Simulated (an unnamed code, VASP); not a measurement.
Two plane-wave programs on Si

```xyz
2
Lattice="0.0000 2.7007 2.7007 2.7007 0.0000 2.7007 2.7007 2.7007 0.0000" Properties=species:S:1:pos:R:3 pbc="T T T"
Si    0.0000    0.0000    0.0000
Si    1.3504    1.3504    1.3504
```

Alike in both runs: task single point; functional LDA; k mesh 12 × 12 × 12; occupations gaussian, width 0.02 eV; no spin polarisation.

|  | VASP | unnamed code |
| --- | --- | --- |
| version | VASP 6.6.1 | unnamed code |
| potentials or method | VASP PAW LDA potentials, release 64 (Si), cutoff 500 eV | scalar-relativistic, plane waves, PAW |
| valence electrons in the cell | 8 | 8 |

VASP gave:

| Item | Value |
| --- | --- |
| gap on the k mesh at the Fermi level (eV) | 0.44 |
| least direct gap on the mesh (eV) | 2.53 |
| pressure (GPa) | 0.1 |

**Question.** Estimate the unnamed code's values.

**Answer.** gap on the k mesh at the Fermi level (eV): 0.44; least direct gap on the mesh (eV): 2.53; pressure (GPa): 0.0.

LDA's correlation is that of Perdew and Zunger in VASP and of Perdew and Wang (1992) in the unnamed code.

Time and hardware:

|  | VASP | unnamed code |
| --- | --- | --- |
| wall time | not given | 0.8 s |
| run on | 1 core | 6 threads |
| processor | Intel Xeon 6975P-C (Granite Rapids) | Arm Neoverse V1 |
| launch command | `mpirun -np 1 vasp_std > vasp.out` | `dft run input.yaml --threads 6 --pin off --max-ram 18432MiB --backend cpu --events-out ev --progress --plain --runs-dir out` |

Each time is that of a single run on a shared host, so it is rough. A time includes anything else that the run computed. The unnamed code was a development build.
